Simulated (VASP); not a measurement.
Ho: single point with PBEsol

The system is Ho.

```
Ho
1.0
     0.00000    2.50164    2.50164
     2.50164    0.00000    2.50164
     2.50164    2.50164    0.00000
Ho
1
Direct
  0.00000 0.00000 0.00000
```

This isn't the form of Ho at room conditions, which is hcp.

```json
{"Program": "VASP 6.6.1", "Task": "single point", "Functional": "PBEsol", "Potentials or basis": "VASP PAW PBE potentials, release 64 (Ho)", "Cutoff": "600 eV", "k mesh": "7 × 7 × 7", "Occupations": "fermi-dirac, width 0.1 eV", "Spin": "collinear spin, ferromagnetic start", "Starting moments": "[4.0] μB", "Dipole correction": "no", "Further INCAR settings": "ALGO = Normal; EDIFF = 1e-06; NBANDS = 20"}
```

```
Pressure                                              : 0.0 GPa
Net moment                                            : 3.65 μB per cell
Site moments                                          : Ho +3.52 μB
Valence electrons inside the program's atomic spheres : Ho 18.55
```

Levels at points of the mesh, in eV from the Fermi level:
Spin up:
| k point | band 8 | band 9 | band 10 | band 11 | band 12 | band 13 | band 14 | band 15 | band 16 | band 17 |
| --- | --- | --- | --- | --- | --- | --- | --- | --- | --- | --- |
| (0.00, 0.00, 0.00) | -3.04 | -2.46 | -2.38 | -2.38 | -2.38 | 2.23 | 2.23 | 2.23 | 4.69 | 4.69 |
Spin down:
```csv
k point,band 6,band 7,band 8,band 9,band 10,band 11,band 12,band 13
"(0.00, 0.00, 0.00)",-0.73,-0.26,-0.26,-0.26,0.63,0.63,0.63,2.69
```

Run time: 2.1 min on 1 thread of Intel Xeon 8481C, on a shared host, peak memory 0.2 GiB.

Caveat: the magnetic or orbital state may not be the lowest; the PAW data sets were made with another functional, which shifts forces and pressure a little; spin-orbit coupling is left out, which moves the levels of the heavy elements; semilocal functionals describe open f shells poorly, which spoils levels, moments and volumes. The state reached can hang on the start; a lower one may exist.
